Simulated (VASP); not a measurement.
Input of a VASP 6.6.1 run:

The input INCAR:

```
PREC = Accurate
ENCUT = 520
EDIFF = 1E-7
ISMEAR = 0
SIGMA = 0.1
LREAL = False
LASPH = True
NELM = 80
ALGO = Fast
ISIF = 2
LWAVE = False
LCHARG = True
GGA = PE
LELF = True
LVHAR = True
NBANDS = 18
```

File KPOINTS:

```
regular mesh
0
Gamma
  16 16 16
```

The input POSCAR:

```
CoSn
1.0
    0.0000000000      2.8638362972      2.8638362972
    2.8638362972      0.0000000000      2.8638362972
    2.8638362972      2.8638362972      0.0000000000
Co Sn
1 1
Direct
    0.0000000000      0.0000000000      0.0000000000
    0.2500000000      0.2500000000      0.2500000000
```

Potentials or basis: VASP PAW PBE potentials, release 64 (Co, Sn_d).

The run is started by

```console
$ cat potpaw_PBE.64/Co/POTCAR potpaw_PBE.64/Sn_d/POTCAR > POTCAR
$ mpirun -np 1 vasp_std > vasp.out
```

(1) What does it give for the band gap on the k mesh?

(2) What does it give for the pressure?

Results:

(1) zero (an odd number of electrons rules out a gap without spin polarisation).

(2) 0.0 GPa.

Caveat: spin-orbit coupling is left out, which moves the levels of the heavy elements; the run has no spin polarisation.

Cost: the PBE single point behind this (2 atoms in its input) needed 78 s (wall time) on one MPI rank of Intel Xeon 6975P-C (Granite Rapids). The host was shared with other jobs, which can slow a run.
